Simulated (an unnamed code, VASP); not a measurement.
One calculation of VN2, two programs

The input INCAR:

```
PREC = Accurate ; ENCUT = 520
EDIFF = 1E-7 ; ISMEAR = 0
SIGMA = 0.1 ; LREAL = F
LASPH = T ; NELM = 100
ALGO = Normal ; ISIF = 2
LWAVE = F ; LCHARG = T
GGA = PS ; LELF = T
LVHAR = T ; NBANDS = 32
```

File KPOINTS:

```
regular mesh
0
Gamma
  4 4 4
```

File POSCAR:

```
VN2
1.0
   -2.1920233894      2.1991763020      2.4806609728
    2.1557280436     -2.2182887917      2.4658272371
    2.1603039889      2.1865693912     -2.4971605363
V N
2 4
Direct
    0.2165747823      0.2259589149     -0.0436031230
    0.7353071408      0.7427617919     -0.0219732830
    0.1090856213      0.6117064723      0.7149910223
    0.6278490866      0.8840616273      0.4931152238
    0.8668584183      0.3589550303      0.2489834125
    0.3663228169      0.1069604857      0.4991519374
```

Input for the unnamed code:

```yaml
crystal:
  lattice:
    - [-2.1920233894, 2.199176302, 2.4806609728]
    - [2.1557280436, -2.2182887917, 2.4658272371]
    - [2.1603039889, 2.1865693912, -2.4971605363]
  atoms:
    - { symbol: V, position: [0.2165747823, 0.2259589149, -0.043603123] }
    - { symbol: V, position: [0.7353071408, 0.7427617919, -0.021973283] }
    - { symbol: "N", position: [0.1090856213, 0.6117064723, 0.7149910223] }
    - { symbol: "N", position: [0.6278490866, 0.8840616273, 0.4931152238] }
    - { symbol: "N", position: [0.8668584183, 0.3589550303, 0.2489834125] }
    - { symbol: "N", position: [0.3663228169, 0.1069604857, 0.4991519374] }
basis:
  ecutwfc: 420
kpoints:
  mp_grid: { grid: [4, 4, 4] }
hamiltonian:
  xc: pbesol
scf:
  occupations: { method: gaussian, width: 0.1 }
output:
  forces: true
  stress: true
  eigenvalues: true
```

Change from the starting cell: kmesh displaced: [4, 4, 4] Gamma-centred.

Alike in both runs: task single point; functional PBEsol; k mesh 4 × 4 × 4; occupations gaussian, width 0.1 eV; no spin polarisation.

|  | VASP | unnamed code |
| --- | --- | --- |
| version | VASP 6.6.1 | unnamed code |
| potentials or method | VASP PAW PBE potentials, release 64 (V_sv, N), cutoff 520 eV | scalar-relativistic, plane waves, PAW |
| valence electrons in the cell | 46 | 46 |

|  | VASP | unnamed code | unnamed code less VASP |
| --- | --- | --- | --- |
| gap on the k mesh at the Fermi level (eV) | none | none | - |
| pressure (GPa) | -14.1 | -14.8 | -0.69 |
| traceless stress, the component that is largest in VASP (GPa) | 6.83 | 7.02 | +0.191 |
| rms of the force components (eV/Å) | 1.121 | 1.130 | +0.0087 |

VASP's potentials were made for PBE, not for PBEsol. Atom by atom the forces differ by 0.028 eV/Å (rms over components). A gap of «none» marks a metal or a gap that the smearing closes. With one functional, cell and mesh, what is left measures potentials, basis and numerics.

The k mesh is coarse, so the values compare programs but aren't converged.

Time and hardware:

- unnamed code: 9.9 s of wall time on 1 thread of an Intel Xeon at 2.5 GHz (Skylake/Cascade Lake), started by `dft run input.yaml --threads 1 --pin off --max-ram 2560MiB --backend cpu --events-out ev --progress --plain --runs-dir out`.

Each time is that of a single run on a host shared with other jobs, which can slow it. A run may also have computed things that aren't shown. The unnamed code was a development build.
